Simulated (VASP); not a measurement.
Write the native input for VASP 6.6.1 that does the following.

```
Task                   : relaxation of cell and atoms
Functional             : PBEsol
Potentials or basis    : VASP PAW PBE potentials, release 64 (Ge_d)
Cutoff                 : 600 eV
k mesh                 : 8 × 8 × 4
Occupations            : fermi-dirac, width 0.05 eV
Spin                   : no spin polarisation
Target pressure        : 20 GPa
Dipole correction      : no
Further INCAR settings : ALGO = Normal; EDIFF = 1e-06; IBRION = 2; EDIFFG = -0.01; NSW = 80; ISIF = 3
```

The structure of Ge lies in POSCAR:

```
Ge
1.0
    3.9975858431      0.0000000000      0.0000000000
   -1.9987929216      3.4620108940      0.0000000000
    0.0000000000      0.0000000000      6.5993779500
Ge
4
Direct
    0.3333333333      0.6666666667      0.9370987500
    0.6666666667      0.3333333333      0.4370987500
    0.3333333333      0.6666666667      0.5629012500
    0.6666666667      0.3333333333      0.0629012500
```

This isn't the form of Ge at room conditions, which is diamond.

The input as run:

INCAR

```
SYSTEM = Ge
ALGO = Normal
EDIFF = 1E-6
EDIFFG = -0.01
ENCUT = 600
GGA = PS
IBRION = 2
ISIF = 3
ISMEAR = -1
LASPH = .TRUE.
LCHARG = .FALSE.
LREAL = .FALSE.
LWAVE = .FALSE.
NELM = 60
NSW = 80
PREC = Accurate
PSTRESS = 200.0
SIGMA = 0.05
```

KPOINTS

```
k-points
0
G
  8 8 4
  0 0 0
```

Potentials or basis: VASP PAW PBE potentials, release 64 (Ge_d).

Launch:

```bash
$ cat potpaw_PBE.64/Ge_d/POTCAR > POTCAR
$ mpirun -np 1 vasp_std > vasp.out
```

Results of the run:

```yaml
Relaxed_volume: 18.86 Å³/atom
Relaxed_cell: a = 3.747 Å, b = 3.747 Å, c = 6.204 Å, α = 90.00°, β = 90.00°, γ = 120.00°
Space_group_after_relaxing_to_0.1_Å: P6_3/mmc (No. 194)
Energy_change_on_relaxing_the_run_minimises_the_enthalpy: +204.3 meV/atom
Ionic_steps: 8
Pressure_after_relaxing: 20.0 GPa
Band_gap_on_the_k_mesh: 0.02 eV (least direct gap 0.26 eV)
```

Caveat: the cell is relaxed towards a set pressure, so the run minimises the enthalpy, not the energy; the volume moved by over 15 % at a fixed basis, so the end points are rough; the smearing spreads over this small gap; the PAW data sets were made with another functional, which shifts forces and pressure a little.

Run time: 2.8 min on 1 thread of Intel(R) Xeon(R) 6975P-C (Granite Rapids) (shared host), peak memory 0.27 GiB.
